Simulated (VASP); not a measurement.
**ZnSe: relaxation of the atoms with PBEsol**

ZnSe, a slab with vacuum:

```
Se Zn
1.0
     3.98327    0.00000    0.00000
     0.00000    3.98327    0.00000
     0.00000    0.00000   24.04150
Se Zn
3 3
Direct
  0.00000 0.50000 0.35356
  0.50000 0.00000 0.47071
  0.00000 0.50000 0.58787
  0.50000 0.50000 0.41213
  0.00000 0.00000 0.52929
  0.50000 0.50000 0.64644
```

| Property | Result |
| --- | --- |
| Program | VASP 6.6.1 |
| Task | relaxation of the atoms |
| Functional | PBEsol |
| Potentials or basis | VASP PAW PBE potentials, release 64 (Se, Zn) |
| Cutoff | 520 eV |
| k mesh | 7 × 7 × 1 |
| Occupations | gaussian, width 0.05 eV |
| Spin | no spin polarisation |
| Dipole correction | yes |
| Atoms held fixed (from 0) | [0, 1, 3] |
| Further INCAR settings | ALGO = Normal; EDIFF = 1e-06; IBRION = 2; EDIFFG = -0.03; NSW = 90 |

```json
{
  "Energy gained by relaxing": "8.7 meV/atom",
  "Ionic steps": "5",
  "Band gap on the k mesh": "0.05 eV (least direct gap 0.11 eV)"
}
```

Step by step:
```tsv
step	energy change (eV)	largest force on free atoms (eV/Å)	pressure (GPa)
1	0.0000	0.7175	-0.37
2	-0.0354	0.4130	-0.35
3	-0.0517	0.0516	-0.30
4	-0.0518	0.0369	-0.29
5	-0.0519	0.0242	-0.29
```

Final structure:
```yaml
crystal:
  lattice:
    - [3.98327, 0.00000, 0.00000]
    - [0.00000, 3.98327, 0.00000]
    - [0.00000, 0.00000, 24.04150]
  atoms:
    - { symbol: Se, position: [0.00000, 0.50000, 0.35356] }
    - { symbol: Se, position: [0.50000, 0.00000, 0.47071] }
    - { symbol: Se, position: [0.00000, 0.50000, 0.59065] }
    - { symbol: Zn, position: [0.50000, 0.50000, 0.41213] }
    - { symbol: Zn, position: [0.00000, 0.00000, 0.52587] }
    - { symbol: Zn, position: [0.50000, 0.50000, 0.64549] }
```

Levels at points of the mesh, in eV from the valence-band top:
```csv
k point,band 24,band 25,band 26,band 27,band 28,band 29,band 30,band 31
"(0.00, 0.00, 0.00)",-1.63,-1.45,-0.26,0.00,0.30,1.90,2.36,2.81
```

It took 5.5 min on 2 MPI ranks on Intel(R) Xeon(R) Platinum 8488C (Sapphire Rapids) (shared host), peak memory 0.49 GiB a rank.

Caveat: semilocal functionals underestimate gaps, and a narrow one can read as zero; the PAW data sets were made with another functional, which shifts forces and pressure a little.
